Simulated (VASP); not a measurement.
Input of a VASP 6.6.1 run:

Contents of INCAR:

```
PREC     = Accurate       # precision mode
ENCUT    = 600            # plane-wave cutoff, eV
EDIFF    = 1E-6           # SCF threshold, eV
ISMEAR   = -1             # smearing method
SIGMA    = 0.05           # smearing width, eV
LREAL    = F              # projectors in reciprocal space
LASPH    = T              # aspherical terms in the spheres
NELM     = 100            # most SCF steps
ALGO     = Normal         # electronic algorithm
ISIF     = 3              # what is computed and relaxed
LWAVE    = F              # write WAVECAR
LCHARG   = F              # write CHGCAR
GGA      = RP             # functional
IBRION   = 2              # ionic algorithm
NSW      = 60             # ionic steps
EDIFFG   = -0.01          # ionic threshold
```

KPOINTS

```
regular mesh
0
Gamma
  12 12 12
```

Contents of POSCAR:

```
TiSi2
1.0
   -1.4728720000      1.7121300000      4.2120830000
    1.4728720000     -1.7121300000      4.2120830000
    1.4728720000      1.7121300000     -4.2120830000
Ti Si
1 2
Direct
    0.0000000000      0.0000000000      0.0000000000
    0.6700780000      0.6700780000      0.0000000000
    0.3299220000      0.3299220000      0.0000000000
```

Potentials or basis: VASP PAW PBE potentials, release 64 (Ti_sv, Si).

The run is started by

```bash
$ cat potpaw_PBE.64/Ti_sv/POTCAR potpaw_PBE.64/Si/POTCAR > POTCAR
$ mpirun -np 1 vasp_std > vasp.out
```

**Question.** Predict the band gap on the k mesh.

**Answer.** Zero (bands 10 and 11 overlap by 2.27 eV).

**Question.** Predict the relaxed volume.

**Answer.** 14.41 Å³/atom.

**Question.** Predict the space group after relaxing (to 0.1 Å).

**Answer.** Immm (No. 71).

**Question.** Estimate the relaxed cell.

**Answer.** a = 4.798 Å, b = 4.798 Å, c = 4.798 Å, α = 143.89°, β = 137.96°, γ = 56.59°.

Step by step:
| step | energy change (eV) | largest force (eV/Å) | pressure (GPa) | volume (Å³) |
| --- | --- | --- | --- | --- |
| 1 | 0.0000 | 0.0330 | 2.46 | 42.49 |
| 2 | -0.0029 | 0.0092 | -1.72 | 43.84 |
| 3 | -0.0060 | 0.0078 | -0.07 | 43.26 |
| 4 | -0.0060 | 0.0084 | -0.02 | 43.25 |
| 5 | -0.0062 | 0.0029 | 0.02 | 43.24 |
| 6 | -0.0062 | 0.0018 | 0.06 | 43.24 |
| 7 | -0.0062 | 0.0006 | 0.06 | 43.24 |
| 8 | -0.0062 | 0.0006 | 0.06 | 43.24 |
| 9 | -0.0062 | 0.0010 | 0.06 | 43.24 |
| 10 | -0.0062 | 0.0001 | 0.07 | 43.24 |

Caveat: the PAW data sets were made with another functional, which shifts forces and pressure a little.

Cost: the RPBE cell relaxation behind this (3 atoms in its input) took 48 min (wall time) on one MPI rank of Intel Xeon 8259CL. The host was shared with other jobs.
